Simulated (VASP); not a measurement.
The system is MgW.

```
Mg W
1.0
     3.30087    0.00000    0.00000
     0.00000    3.30087    0.00000
     0.00000    0.00000    3.30087
Mg W
1 1
Direct
  0.50000 0.50000 0.50000
  0.00000 0.00000 0.00000
```

The cell was generated, and may not be a known phase.

| Quantity | Value |
| --- | --- |
| Program | VASP 6.6.1 |
| Task | relaxation of cell and atoms |
| Functional | PBE |
| Potentials or basis | VASP PAW PBE potentials, release 64 (Mg, W_sv) |
| Cutoff | 600 eV |
| k mesh | 6 × 6 × 6 |
| Occupations | gaussian, width 0.2 eV |
| Spin | no spin polarisation |

At the start: pressure -6.2 GPa; volume 17.98 Å³/atom.

Problem. Where does the relaxation end?

Solution. Over 3 steps the energy falls by 18.8 meV/atom and the volume is 17.06 Å³/atom (-5.2 %); space group Pm-3m (No. 221, to 0.1 Å) before and after.

Step by step:
```tsv
step	energy change (eV)	largest force (eV/Å)	pressure (GPa)	volume (Å³)
1	0.0000	0.0000	-6.16	35.97
2	-0.0041	0.0000	6.94	32.49
3	-0.0376	0.0000	-0.04	34.11
```

Final structure:
```
CELL_PARAMETERS angstrom
3.24319 0.00000 0.00000
0.00000 3.24319 0.00000
0.00000 0.00000 3.24319
ATOMIC_POSITIONS crystal
Mg 0.50000 0.50000 0.50000
W 0.00000 0.00000 0.00000
```

Timing: the PBE cell relaxation behind this (2 atoms in its input) took 26 s on one MPI rank of Intel Xeon 8481C. The command was `mpirun -np 1 vasp_std > vasp.out`. The host was shared, so the time is rough.
